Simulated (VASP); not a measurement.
Write the native input for VASP 6.6.1 that does the following.

```yaml
Task: single point
Functional: PBE
Potentials_or_basis: VASP PAW PBE potentials, release 64 (Si, C)
Cutoff: 520 eV
k_mesh: 6 × 6 × 1
Occupations: gaussian, width 0.1 eV
Spin: collinear spin
Starting_moments: "[0.0, 0.0, 0.0, 0.0, 0.0, 0.0, 1.0, 1.0, 1.0, 1.0] μB"
Dipole_correction: no
Further_INCAR_settings: ALGO = Normal; EDIFF = 1e-06; NBANDS = 35
```

The structure of Si3C2 lies in POSCAR:

```
Si3C2
1.0
    3.0987734086      0.0000000000      0.0000000000
   -1.5493867043      2.6836164924      0.0000000000
    0.0000000000      0.0000000000     16.3816035206
Si C
6 4
Direct
    0.3333333333      0.6666666667      0.2500000000
    0.3333333333      0.6666666667      0.5808264937
    0.3333333333      0.6666666667      0.9191735063
    0.6666666667      0.3333333333      0.0808264937
    0.6666666667      0.3333333333      0.4191735063
    0.6666666667      0.3333333333      0.7500000000
    0.3333333333      0.6666666667      0.0833830195
    0.3333333333      0.6666666667      0.4166169805
    0.6666666667      0.3333333333      0.5833830195
    0.6666666667      0.3333333333      0.9166169805
```

The input as run:

INCAR

```
SYSTEM = Si3C2
ALGO     = Normal         ! electronic algorithm
EDIFF    = 1E-6           ! SCF threshold, eV
ENCUT    = 520            ! plane-wave cutoff, eV
GGA      = PE             ! functional
ISIF     = 2              ! what is computed and relaxed
ISMEAR   = 0              ! smearing method
ISPIN    = 2              ! spin polarisation
LASPH    = .TRUE.         ! aspherical terms in the spheres
LCHARG   = .FALSE.        ! write CHGCAR
LORBIT   = 11             ! projections on sites
LREAL    = .FALSE.        ! projectors in reciprocal space
LWAVE    = .FALSE.        ! write WAVECAR
MAGMOM   = 0 0 0 0 0 0 1 1 1 1 ! initial moments
NBANDS   = 35             ! bands
NELM     = 150            ! most SCF steps
PREC     = Accurate       ! precision mode
SIGMA    = 0.1            ! smearing width, eV
```

KPOINTS

```
k-points
0
G
  6 6 1
  0 0 0
```

Potentials or basis: VASP PAW PBE potentials, release 64 (Si, C).

Launch:

```sh
$ cat potpaw_PBE.64/Si/POTCAR potpaw_PBE.64/C/POTCAR > POTCAR
$ mpirun -np 1 vasp_std > vasp.out
```

Results of the run:

- Pressure: -0.1 GPa
- Band gap on the k mesh: zero (filled and empty bands overlap)
- Net moment: 0.00 μB per cell
- Valence electrons inside the program's atomic spheres: Si 1.46, 1.70 (each value once); C 2.54

Caveat: the k points lie up to 0.39 Å⁻¹ apart, too coarse for converged energies and pressures of a metal.

It took 78 s on 1 thread of Intel(R) Xeon(R) 6975P-C (Granite Rapids), with other jobs on the host, peak memory 0.31 GiB.
